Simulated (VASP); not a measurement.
# Si9O16 (a cell with a defect) in VASP: a series of runs

The runs below take Si9O16 (a cell with a defect) through single point, with PBE.

Program: VASP 6.6.1. These are calculated values, not measurements. Logs are shortened: lines on timing, memory, paths and dates and some standing lists are left out, and cuts for length are marked.

## 1. The cell of the first run

The cell holds a defect, 25 atoms: a = 5.903 Å, b = 5.903 Å, c = 5.333 Å, α = 90.00°, β = 90.00°, γ = 90.00°.

## 2. Single point, PBE

Input file INCAR:

```
PREC = Accurate ; ENCUT = 520
EDIFF = 1E-7 ; ISMEAR = -1
SIGMA = 0.05 ; LREAL = Auto
LASPH = T ; NELM = 80
ALGO = Normal ; ISIF = 2
LWAVE = F ; LCHARG = T
GGA = PE ; LELF = T
LVHAR = T ; NBANDS = 84
```

Input file KPOINTS:

```
regular mesh
0
Gamma
  2 2 2
```

Input file POSCAR:

```
Si9O16
1.0
   -4.1738000000     -4.1738000000      0.0000000000
    4.1738000000     -4.1738000000      0.0000000000
    0.0000000000      0.0000000000      5.3326000000
Si O
9 16
Direct
    0.5061933969      0.5302242561      0.0031879383
    0.0134290095      0.4911950740      0.2347822826
    0.4978676506      0.3888542815      0.4986873195
    0.0164957593      0.4705424314      0.7667366763
   -0.0295294456     -0.0361421247     -0.0114578255
    0.4818870094      0.0129618094      0.2488279638
    0.0040969860     -0.0087450285      0.4858980610
    0.4789640136      0.0319373233      0.7764505119
    0.6904739087      0.7021419330      0.5104451862
    0.1959844746      0.4750826585      0.0148145370
   -0.0401193157      0.1656164646      0.2327945092
    0.7927667833      0.5463965691     -0.0069384540
    0.0544707461      0.7754204801      0.2302254060
    0.2434232594      0.4513632661      0.5257097851
   -0.0353754373      0.1858138866      0.7570978510
    0.8794982989      0.4766998898      0.4893485354
    0.0347884422      0.7744022234      0.7529910363
    0.6986678806      0.0159087642     -0.0158459288
    0.4701111697      0.7222794576      0.2095225594
    0.2839618573      0.0078585462      0.0198777332
    0.4971608606      0.3123173128      0.2053969921
    0.6267909339      0.1131343141      0.5066759179
    0.5029828933      0.7543365758      0.7536473765
    0.2880229048      0.0473070104      0.5087762067
    0.4905721405      0.3291365183      0.8008288640
```

Potentials or basis: VASP PAW PBE potentials, release 64 (Si, O).

Run with:

```console
$ cat potpaw_PBE.64/Si/POTCAR potpaw_PBE.64/O/POTCAR > POTCAR
$ mpirun -np 1 vasp_std > vasp.out
```

OUTCAR:

```text
PREC = Accurate
   ENCUT = 520
   EDIFF = 1E-7
   ISMEAR = -1
   LREAL = Auto
   LASPH = T
   NELM = 80
   ISIF = 2
   GGA = PE

 ion  position               nearest neighbor table
   1  0.506  0.530  0.003-  19 1.59  25 1.61  21 1.68  12 1.70  10 1.86  23 1.88   3 2.77   3 2.82
                             9 3.02   9 3.09   6 3.14
   2  0.013  0.491  0.235-  16 1.57  10 1.60  13 1.70  12 1.86  11 1.95  14 2.07   4 2.50   9 2.71
                             4 2.84   5 3.09
   3  0.498  0.389  0.499-  14 1.55  21 1.63  25 1.65  22 1.80   9 2.17  16 2.31  24 2.37  19 2.51
                            23 2.55   8 2.58   6 2.59   1 2.77   1 2.82
   4  0.016  0.471  0.767-  16 1.69  10 1.70  15 1.71  17 1.80  12 1.84  14 1.86   2 2.50   9 2.73
                             2 2.84
   5  0.970  0.964  0.989-  18 1.63  17 1.72  11 1.77  13 1.77  15 1.80  20 1.88   7 2.66   7 2.69
                             2 3.09   8 3.14
   6  0.482  0.013  0.249-  20 1.69  22 1.72  19 1.73  21 1.78  24 1.81  18 1.91   8 2.52   3 2.59
                             9 2.61   8 2.82   7 3.09   1 3.14
   7  0.004  0.991  0.486-  24 1.71  11 1.72  15 1.86  13 1.89  17 1.92  22 2.34   9 2.52   5 2.66
                             5 2.69   6 3.09
   8  0.479  0.032  0.776-  23 1.65  18 1.71  20 1.74  22 1.75  25 1.76  24 1.82   6 2.52   3 2.58
                             9 2.71   6 2.82   5 3.14
   9  0.690  0.702  0.510-  23 1.73  16 1.74  19 2.07   3 2.17  17 2.45  22 2.45   7 2.52   6 2.61
                             2 2.71   8 2.71   4 2.73   1 3.02   1 3.09
  10  0.196  0.475  0.015-   2 1.60   4 1.70   1 1.86
  11  0.960  0.166  0.233-   7 1.72   5 1.77   2 1.95
  12  0.793  0.546  0.993-   1 1.70   4 1.84   2 1.86
  13  0.054  0.775  0.230-   2 1.70   5 1.77   7 1.89
  14  0.243  0.451  0.526-   3 1.55   4 1.86   2 2.07
  15  0.965  0.186  0.757-   4 1.71   5 1.80   7 1.86
  16  0.879  0.477  0.489-   2 1.57   4 1.69   9 1.74   3 2.31
  17  0.035  0.774  0.753-   5 1.72   4 1.80   7 1.92   9 2.45
  18  0.699  0.016  0.984-   5 1.63   8 1.71   6 1.91
  19  0.470  0.722  0.210-   1 1.59   6 1.73   9 2.07   3 2.51
  20  0.284  0.008  0.020-   6 1.69   8 1.74   5 1.88
  21  0.497  0.312  0.205-   3 1.63   1 1.68   6 1.78
  22  0.627  0.113  0.507-   6 1.72   8 1.75   3 1.80   7 2.34   9 2.45
  23  0.503  0.754  0.754-   8 1.65   9 1.73   1 1.88   3 2.55
  24  0.288  0.047  0.509-   7 1.71   6 1.81   8 1.82   3 2.37
  25  0.491  0.329  0.801-   1 1.61   3 1.65   8 1.76

  LATTYP: Found a simple tetragonal cell.
 ALAT       =     5.9026445666
 C/A-ratio  =     0.9034255646

  Lattice vectors:

 A1 = (  -4.1738000000,  -4.1738000000,   0.0000000000)
 A2 = (   4.1738000000,  -4.1738000000,   0.0000000000)
 A3 = (   0.0000000000,   0.0000000000,   5.3326000000)

Analysis of symmetry for initial positions (statically):
=====================================================================
 Subroutine PRICEL returns:
 Original cell was already a primitive cell.

 Routine SETGRP: Setting up the symmetry group for a
 simple tetragonal supercell.

 Subroutine GETGRP returns: Found  1 space group operations
 (whereof  1 operations were pure point group operations)
 out of a pool of 16 trial point group operations.

The static configuration has the point symmetry C_1 .

Analysis of symmetry for dynamics (positions and initial velocities):
=====================================================================
 Subroutine PRICEL returns:
 Original cell was already a primitive cell.

 Routine SETGRP: Setting up the symmetry group for a
 simple tetragonal supercell.

 Subroutine GETGRP returns: Found  1 space group operations
 (whereof  1 operations were pure point group operations)
 out of a pool of 16 trial point group operations.

The dynamic configuration has the point symmetry C_1 .

 Subroutine INISYM returns: Found  1 space group operations
 (whereof  1 operations are pure point group operations),
 and found     1 'primitive' translations

----------------------------------------------------------------------------------------

                                     Primitive cell

  volume of cell :     185.7943

  direct lattice vectors                    reciprocal lattice vectors
    -4.173800000 -4.173800000  0.000000000    -0.119794911 -0.119794911  0.000000000
     4.173800000 -4.173800000  0.000000000     0.119794911 -0.119794911  0.000000000
[... 61 lines left out ...]

 KPOINTS: regular mesh

Automatic generation of k-mesh.
 Grid dimensions read from file:
 generate k-points for:    2    2    2

 Generating k-lattice:

  Cartesian coordinates                     Fractional coordinates (reciprocal lattice)
    -0.059897456 -0.059897456  0.000000000     0.500000000  0.000000000  0.000000000
     0.059897456 -0.059897456  0.000000000     0.000000000  0.500000000  0.000000000
     0.000000000  0.000000000  0.093762892     0.000000000  0.000000000  0.500000000

  Length of vectors
     0.084707794  0.084707794  0.093762892

  Shift w.r.t. Gamma in fractional coordinates (k-lattice)
     0.000000000  0.000000000  0.000000000

 Subroutine IBZKPT returns following result:
 ===========================================

 Found      8 irreducible k-points:

 Following reciprocal coordinates:
            Coordinates               Weight
  0.000000  0.000000  0.000000      1.000000
  0.500000  0.000000  0.000000      1.000000
  0.000000  0.500000  0.000000      1.000000
  0.500000  0.500000  0.000000      1.000000
  0.000000  0.000000  0.500000      1.000000
  0.500000  0.000000  0.500000      1.000000
  0.000000  0.500000  0.500000      1.000000
  0.500000  0.500000  0.500000      1.000000
   k-points           NKPTS =      8   k-points in BZ     NKDIM =      8   number of bands    NBANDS=     84
   number of dos      NEDOS =    301   number of ions     NIONS =     25
   total plane-waves  NPLWV =  92160
   dimension x,y,z NGX =    48 NGY =   48 NGZ =   40
   dimension x,y,z NGXF=    96 NGYF=   96 NGZF=   80
   ions per type =               9  16
   NGX,Y,Z   is equivalent  to a cutoff of  13.52, 13.52, 12.47 a.u.
   NGXF,Y,Z  is equivalent  to a cutoff of  27.04, 27.04, 24.94 a.u.
 SYSTEM =  unknown system
   PREC   = accura    normal or accurate (medium, high low for compatibility)
   ISTART =      0    job   : 0-new  1-cont  2-samecut
   ICHARG =      2    charge: 1-file 2-atom 10-const
   ISPIN  =      1    spin polarized calculation?
   LNONCOLLINEAR =      F non collinear calculations
   LSORBIT =      F    spin-orbit coupling
   LASPH  =      T    aspherical Exc in radial PAW
   ENCUT  =  520.0 eV  38.22 Ry    6.18 a.u.  10.98 10.98  9.92*2*pi/ulx,y,z
   NELM   =     80;   NELMIN=  2; NELMDL= -5     # of ELM steps
   EDIFF  = 0.1E-06   stopping-criterion for ELM
   LREAL  =      T    real-space projection
   EDIFFG = 0.1E-05   stopping-criterion for IOM
   NSW    =      0    number of steps for IOM
   IBRION =     -1    ionic relax: 0-MD 1-quasi-New 2-CG
   NFREE  =      0    steps in history (QN), initial steepest desc. (CG)
   ISIF   =      2    stress and relaxation
   ISYM   =      2    0-nonsym 1-usesym 2-fastsym
   POTIM  = 0.5000    time-step for ionic-motion
   TEBEG  =    0.0;   TEEND  =   0.0 temperature during run
   PSTRESS=    0.0 pullay stress
   NELECT =     132.0000    total number of electrons
   NUPDOWN=      -1.0000    fix difference up-down
   EMIN   =  10.00;   EMAX   =-10.00  energy-range for DOS
   EFERMI =   0.00;   METHOD = LEGACY
   ISMEAR =    -1;   SIGMA  =   0.05  broadening in eV -4-tet -1-fermi 0-gaus
   EFERMI_NEDOS =   21; number of points for ismear=-14 and -15
   IALGO  =     38    algorithm
   IMIX   =      4    mixing-type and parameters
     AMIX     =   0.40;   BMIX     =  1.00
     AMIX_MAG =   1.60;   BMIX_MAG =  1.00
  volume/ion in A,a.u.               =       7.43        50.15
  Fermi-wavevector in a.u.,A,eV,Ry     =   1.460793  2.760499 29.033697  2.133917
  Thomas-Fermi vector in A             =   2.577201
   LORBIT       =      0    0 simple, 1 ext, 2 COOP (PROOUT), +10 PAW based schemes
   GGA     = PE    functional components
   LHFCALC =     F    Hartree Fock is set to
   AEXX    =    0.0000 exact exchange contribution
   IVDW    =     0    specifies the selected vdW correction
   LEPSILON=     F    determine dielectric tensor
   LRPA    =     F    only Hartree local field effects (RPA)
 non-spin polarized calculation
  energy-cutoff  :      520.00
  volume of cell :      185.79
 maximum number of plane-waves:      5016
 NGX is ok and might be reduce to    48

 number of electron     132.0000026 magnetization

 Free energy of the ion-electron system (eV)
  ---------------------------------------------------
  ext. energy  EPLUGINS =         0.00000000
  ---------------------------------------------------
  free energy    TOTEN  =      -171.57834150 eV

  energy without entropy =     -171.57834143  energy(sigma->0) =     -171.57834147

 E-fermi :  12.9986     XC(G=0): -12.6071

 val. band max:       12.2087939835   @ k =   0.5000   0.0000   0.5000
 cond. band min:      13.7813200180   @ k =   0.0000   0.5000   0.0000
 fundamental gap:      1.5725260345
 Fermi energy:        12.9985786352

 k-point     1 :       0.0000    0.0000    0.0000
  band No.  band energies     occupation
      1     -13.9927      2.00000
      2     -12.6666      2.00000
      3     -11.8244      2.00000
      4     -11.6209      2.00000
      5     -11.1155      2.00000
      6     -10.7562      2.00000
[... 637 lines left out ...]
     77      18.7369      0.00000
     78      18.9997      0.00000
 [bands above 78 left out]

------------------------ aborting loop because EDIFF is reached ----------------------------------------

  FORCE on cell =-STRESS in cart. coord.  units (eV):
  Direction    XX          YY          ZZ          XY          YZ          ZX
  --------------------------------------------------------------------------------------
  -------------------------------------------------------------------------------------
  Total       71.5288451     49.5720889     72.0738717     14.5157556     -0.5863028      2.0631449
  in kB      616.8215266    427.4797321    621.5215066    125.1751031     -5.0559208     17.7913150
  external PRESSURE =     555.2742551 kB  Pullay stress =       0.0000000 kB

 VOLUME and BASIS-vectors are now :
 -----------------------------------------------------------------------------
  energy-cutoff  :      520.00
  volume of cell :      185.79
      direct lattice vectors                 reciprocal lattice vectors
    -4.173800000 -4.173800000  0.000000000    -0.119794911 -0.119794911  0.000000000
     4.173800000 -4.173800000  0.000000000     0.119794911 -0.119794911  0.000000000
     0.000000000  0.000000000  5.332600000     0.000000000  0.000000000  0.187525785

 POSITION                                       TOTAL-FORCE (eV/Angst)
 -----------------------------------------------------------------------------------
      0.10030     -4.32580      0.01700         0.765274      0.684629     -0.737400
      1.99410     -2.10620      1.25200        -2.049180     -0.342001      0.616888
     -0.45500     -3.70100      2.65930        -0.803950     -2.215136      0.080723
      1.89510     -2.03280      4.08870        -1.789307     -1.838371     -1.777417
     -0.02760     -8.07350      5.27150        -1.397131     -3.550056      0.960616
     -1.95720     -2.06540      1.32690         0.809804      0.286190     -1.402927
[... 17 lines left out ...]
     -1.00470     -1.39960      2.71310        -0.169541      3.115955     -0.375228
     -0.67380     -3.42130      4.27050        -2.282259      1.067840     -0.501921
 -----------------------------------------------------------------------------------
    total drift:                                0.008527      0.000089     -0.002478

  FREE ENERGIE OF THE ION-ELECTRON SYSTEM (eV)
  ---------------------------------------------------
  free  energy   TOTEN  =      -171.5783415001 eV

  energy  without entropy=     -171.5783414326  energy(sigma->0) =     -171.57834147
```

Run time: 1.8 min. Hardware: 1 thread of Intel Xeon 6975P-C (Granite Rapids), shared host; peak memory 0.31 GiB.

What came out:

```yaml
Free_energy: -171.5783 eV
Pressure: 55.5 GPa
Largest_force: 6.663 eV/Å
Band_gap_on_the_k_mesh: 1.57 eV
```

Forces on the atoms (eV/Å):
```
Si   0.765  0.685 -0.737
Si  -2.049 -0.342  0.617
Si  -0.804 -2.215  0.081
Si  -1.789 -1.838 -1.777
Si  -1.397 -3.550  0.961
Si   0.810  0.286 -1.403
Si  -0.032  1.787  0.189
Si   1.835  0.125  0.267
Si   0.825  1.599 -0.565
O   -0.259  0.499 -2.450
O   -0.005 -2.053  0.977
O   -3.414 -0.456  0.454
O    2.307  0.042  1.275
O    5.854  2.997 -1.068
O   -2.270 -0.001 -0.506
O    0.634  0.261  1.750
O    1.030 -0.807 -0.224
O    1.145  2.990  1.969
O    1.355 -2.644  2.690
O    1.019 -1.621 -2.735
O   -0.593  0.055  0.044
O   -1.979 -1.261  0.590
O   -0.536  1.280  0.481
O   -0.170  3.116 -0.375
O   -2.282  1.068 -0.502
```

Stress tensor (GPa, compression positive):
```
61.68 12.52  1.78
12.52 42.75 -0.51
 1.78 -0.51 62.15
```

Caveat: the k points lie up to 0.59 Å⁻¹ apart.

## 3. Single point, PBE

Input file INCAR:

```
SYSTEM = Si9O16
  ALGO = Normal
  EDIFF = 1E-7
  ENCUT = 520
  GGA = PE
  ISIF = 2
  ISMEAR = -1
  LASPH = .True.
  LCHARG = .False.
  LREAL = Auto
  LWAVE = .False.
  NBANDS = 84
  NELM = 100
  PREC = Accurate
  SIGMA = 0.05
```

Input file KPOINTS:

```
k-points
0
Gamma
  2 2 2
  0 0 0
```

Input file POSCAR:

```
Si9O16
1.0
   -4.1738000000     -4.1738000000      0.0000000000
    4.1738000000     -4.1738000000      0.0000000000
    0.0000000000      0.0000000000      5.3326000000
Si O
9 16
Direct
    0.5284273324      0.5258158033      0.0137268874
    0.0237193924      0.4862954622      0.2128042606
    0.4875173703      0.3813551200      0.5292540224
    0.0436412861      0.4929680387      0.7314068184
   -0.0051871197      0.0103383008      0.0004313093
    0.5133930711      0.0160285591      0.2359449424
   -0.0545665820     -0.0222698740      0.4967558039
    0.4833125689      0.0044683502      0.7722686869
    0.6407230821      0.6800158129      0.5446123842
    0.2102760075      0.4816114811     -0.0133518359
   -0.0015573338      0.1761703963      0.2627611297
    0.8056087977      0.5414131008     -0.0342234557
    0.0010901337      0.7793976712      0.2378014477
    0.2225430064      0.4816593991      0.4725274725
   -0.0244142029      0.1983084959      0.7362824888
    0.8613972878      0.5038334372      0.4619510183
    0.0176098519      0.7878911304      0.7643175937
    0.6985361062      0.0063850688     -0.0348797960
    0.5189755139      0.7527433035      0.2298503544
    0.2913172648      0.0079304231     -0.0053444849
    0.5417365470      0.3181513249      0.2226118591
    0.6480425512      0.1196990752      0.4995874433
    0.4226005079      0.7055560880      0.8062858643
    0.2828717236      0.0110331113      0.5263661253
    0.4850975131      0.2952465379      0.8108802460
```

Potentials or basis: VASP PAW PBE potentials, release 64 (Si, O).

Run with:

```console
$ cat potpaw_PBE.64/Si/POTCAR potpaw_PBE.64/O/POTCAR > POTCAR
$ mpirun -np 1 vasp_std > vasp.out
```

Wall time 1.9 min (1 thread of Intel Xeon 6975P-C (Granite Rapids), shared host); peak memory 0.31 GiB.

Results (log left out):

| Item | Value |
| --- | --- |
| Free energy | -170.5981 eV |
| Pressure | 51.6 GPa |
| Largest force | 5.846 eV/Å |
| Band gap on the k mesh | 2.52 eV |

Forces in eV/Å, atoms in the order of the input:
```
Si   0.780  1.439 -0.369
Si   1.082 -0.118  2.019
Si  -0.820  3.008 -3.041
Si   1.721  0.926 -1.558
Si  -3.067  0.812 -1.358
Si   5.464 -0.362 -0.340
Si  -2.488 -0.903  1.951
Si   0.922  2.277 -3.447
Si   0.862 -3.534 -1.014
O    0.585  2.505  2.279
O    1.220 -0.082 -2.689
O   -2.933  1.079  0.630
O    2.550 -3.386 -0.516
O   -0.934  0.360  0.553
O   -0.889 -0.618  1.614
O   -0.354  0.762  1.909
O    1.308 -1.746 -1.565
O   -1.355 -0.698  3.300
O   -4.243  3.636  1.719
O    1.697 -0.811  3.933
O    2.462  0.829 -1.368
O   -2.388  0.521  1.337
O   -0.696 -3.739 -1.884
O   -1.004 -1.671 -2.235
O    0.517 -0.487  0.140
```

Stress tensor (GPa, compression positive):
```
48.44 -0.60  1.08
-0.60 49.51 10.86
 1.08 10.86 56.81
```

Levels at points of the mesh, in eV from the valence-band top:
```tsv
k point	band 63	band 64	band 65	band 66	band 67	band 68	band 69	band 70
(0.00, 0.00, 0.00)	-2.51	-2.04	-1.12	-0.44	2.83	3.37	3.42	4.30
(0.50, 0.00, 0.00)	-2.79	-2.41	-0.42	-0.27	2.52	3.40	4.08	4.54
(0.00, 0.50, 0.00)	-2.68	-2.42	-0.80	-0.45	2.63	3.39	4.38	4.73
(0.50, 0.50, 0.00)	-2.80	-2.28	-0.36	-0.27	2.70	3.54	4.80	4.96
(0.00, 0.00, 0.50)	-2.75	-2.41	-0.70	-0.31	2.68	4.02	4.16	5.06
(0.50, 0.00, 0.50)	-2.74	-2.40	-0.20	-0.10	2.73	4.18	4.40	4.98
(0.00, 0.50, 0.50)	-2.54	-2.43	-0.65	-0.26	2.82	4.04	4.71	5.05
(0.50, 0.50, 0.50)	-2.81	-2.48	-0.17	0.00	2.64	4.19	4.64	5.53
```

Caveat: the k points lie up to 0.59 Å⁻¹ apart; the atoms stand as in a frame of molecular dynamics.

(Continued in part 2 of 2.)
